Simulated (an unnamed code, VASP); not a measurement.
## CoO: VASP beside the unnamed code

```xyz
2
Lattice="-0.0639 2.0995 2.0995 2.0995 -0.0639 2.0995 2.0995 2.0995 -0.0639" Properties=species:S:1:pos:R:3 pbc="T T T"
Co    0.0000    0.0000    0.0000
O     2.0676    2.0676    2.0676
```

Change from the starting cell: equal xy, yz and zx shear strains of -3 %.

Alike in both runs: task single point; functional PBEsol; k mesh 16 × 16 × 16; occupations fermi-dirac, width 0.05 eV; collinear spin.

|  | VASP | unnamed code |
| --- | --- | --- |
| version | VASP 6.6.1 | unnamed code |
| potentials or method | VASP PAW PBE potentials, release 64 (Co, O), cutoff 520 eV | all-electron LAPW, scalar-relativistic |

VASP gave:

* pressure (GPa): -11.5
* traceless stress, the component that is largest in VASP (GPa): -0.24
* net moment per atom (μB): 1.47
* size of the moment on the site where the two differ most (μB): 2.57

Question: What did the unnamed code give for the same quantities?

Answer: Pressure (GPa): -11.0; traceless stress, the component that is largest in VASP (GPa): -0.30; net moment per atom (μB): 1.48; size of the moment on the site where the two differ most (μB): 2.60.

VASP's potentials were made for PBE, not for PBEsol. Site moments also hang on the region over which each program counts them. The unnamed code ran all-electron here, and VASP with PAW potentials.

How long it took:

- unnamed code: 109 s of wall time on 1 thread of an Intel Xeon 6975P-C (Granite Rapids), started by `dft run input.yaml --threads 1 --pin off --max-ram 3072MiB --backend cpu --events-out ev --progress --plain --runs-dir out`.

Each time is that of a single run on a shared host, so it is rough. A run may also have computed things that aren't shown. The unnamed code was a development build. These times show the scale of the cost.
